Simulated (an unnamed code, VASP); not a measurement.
## SnO2 in VASP and in the unnamed code

```
Sn O
1.0
     4.76844    0.00000    0.00000
     0.00000    4.76844    0.00000
     0.14456    0.00000    3.21240
Sn O
2 4
Direct
  0.50000 0.50000 0.50000
  0.00000 0.00000 0.00000
  0.19483 0.80722 0.49422
  0.80517 0.19278 0.50578
  0.30517 0.30722 0.00578
  0.69483 0.69278 0.99422
```

Change from the starting cell: shear of c along a, cell held, atoms relaxed: +4.5 %.

Alike in both runs: functional PBEsol; k mesh 6 × 6 × 8; occupations gaussian, width 0.02 eV; no spin polarisation.

The unnamed code relaxed the structure, and its values are those at the end. VASP's run is a single point on that final structure, the one shown.

|  | VASP | unnamed code |
| --- | --- | --- |
| version | VASP 6.6.1 | unnamed code |
| potentials or method | VASP PAW PBE potentials, release 64 (Sn_d, O) | scalar-relativistic, plane waves, PAW |
| plane-wave cutoff (eV) | 520 | 420 |
| valence electrons in the cell | 52 | 52 |

VASP gave:

| Property | Result |
| --- | --- |
| gap on the k mesh at the Fermi level (eV) | 0.89 |
| least direct gap on the mesh (eV) | 0.89 |
| pressure (GPa) | 0.7 |
| rms of the force components (eV/Å) | 0.008 |

Estimate the unnamed code's values.

gap on the k mesh at the Fermi level (eV): 0.90; least direct gap on the mesh (eV): 0.90; pressure (GPa): 0.0; rms of the force components (eV/Å): 0.001.

VASP's potentials were made for PBE, not for PBEsol. The unnamed code's warnings: stress scf threshold loose.
